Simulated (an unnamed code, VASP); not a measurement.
**TiSb2Se2 in VASP and in the unnamed code**

```
Ti Sb Se
1.0
    -1.84462    1.84462    9.58820
     1.84462   -1.84462    9.58820
     1.84462    1.84462   -9.58820
Ti Sb Se
1 2 2
Direct
  0.00000 0.00000 0.00000
  0.42429 0.42429 0.00000
  0.57571 0.57571 0.00000
  0.75000 0.25000 0.50000
  0.25000 0.75000 0.50000
```

Change from the starting cell: species swapped into the EuFe2As2 type (Fmmm, No. 69).

Alike in both runs: functional PBE; k mesh 14 × 14 × 14; occupations gaussian, width 0.1 eV; no spin polarisation.

The unnamed code relaxed the structure, and its values are those at the end. VASP's run is a single point on that final structure, the one shown.

|  | VASP | unnamed code |
| --- | --- | --- |
| version | VASP 6.6.1 | unnamed code |
| potentials or method | VASP PAW PBE potentials, release 64 (Ti_sv, Sb, Se) | scalar-relativistic, plane waves, PAW |
| plane-wave cutoff (eV) | 520 | 420 |
| valence electrons in the cell | 34 | 74 |

```csv
,VASP,unnamed code,unnamed code less VASP
gap on the k mesh at the Fermi level (eV),none,none,-
pressure (GPa),0.0,0.0,-0.05
rms of the force components (eV/Å),0.013,0.000,-0.0126
```

A gap of «none» marks a metal or a gap that the smearing closes. VASP's potentials hold 34 valence electrons a cell and the unnamed code's 74, so a difference there can come from the potentials and not from the codes.

Spin-orbit coupling is off throughout.

Cost of the runs:

- unnamed code: 14 min of wall time on 1 thread of an Intel Xeon at 2.5 GHz (Skylake/Cascade Lake), started by `dft run input.yaml --threads 1 --pin off --max-ram 2560MiB --backend cpu --events-out ev --progress --plain --runs-dir out`.

Each run was timed once on a host shared with other jobs, which can slow it. The unnamed code's time covers its whole relaxation, of 4 steps. The unnamed code was a development build. These times show the scale of the cost.
